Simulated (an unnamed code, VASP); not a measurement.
# One calculation of ZrZn, two programs

File INCAR:

```
SYSTEM = ZrZn
PREC     = Accurate       ! precision mode
ENCUT    = 500            ! plane-wave cutoff, eV
EDIFF    = 1E-6           ! SCF threshold, eV
ISMEAR   = 1              ! smearing method
SIGMA    = 0.039          ! smearing width, eV
LREAL    = .False.        ! projectors in reciprocal space
LASPH    = .True.         ! aspherical terms in the spheres
NELM     = 120            ! most SCF steps
ALGO     = Normal         ! electronic algorithm
ISIF     = 2              ! what is computed and relaxed
LWAVE    = .False.        ! write WAVECAR
LCHARG   = .False.        ! write CHGCAR
NBANDS   = 19             ! bands
GGA_COMPAT= .False.
```

KPOINTS

```
Automatic mesh
0
Gamma
  9 9 9
  0 0 0
```

Contents of POSCAR:

```
ZrZn
1.0
    3.3360000000      0.0000000000      0.0000000000
    0.0000000000      3.3360000000      0.0000000000
    0.0000000000      0.0000000000      3.3360000000
Zr Zn
1 1
Direct
    0.5000000000      0.5000000000      0.5000000000
    0.0000000000      0.0000000000      0.0000000000
```

Input for the unnamed code:

```yaml
crystal:
  lattice:
    bravais: cubic
    a: 3.336
  space_group: 221
  atoms:
    - { symbol: Zr, position: [0.5, 0.5, 0.5] }
    - { symbol: Zn, position: [0.0, 0.0, 0.0] }
basis:
  ecutwfc: 550.0
kpoints:
  mp_grid:
    grid: [9, 9, 9]
hamiltonian:
  xc: lda
scf:
  occupations:
    method: cold
    width: 0.05
output:
  stress: true
```

Alike in both runs: task single point; functional LDA; k mesh 9 × 9 × 9; no spin polarisation.

|  | VASP | unnamed code |
| --- | --- | --- |
| version | VASP 6.6.1 | unnamed code |
| potentials or method | VASP PAW LDA potentials, release 64 (Zr_sv, Zn), cutoff 500 eV | plane waves, PAW |
| occupations | methfessel-paxton of order 1, width 0.039 eV | cold, width 0.05 eV |
| valence electrons in the cell | 24 | 24 |

|  | VASP | unnamed code | unnamed code less VASP |
| --- | --- | --- | --- |
| pressure (GPa) | -7.3 | -7.7 | -0.36 |

LDA's correlation is that of Perdew and Zunger in VASP and of Perdew and Wang (1992) in the unnamed code.
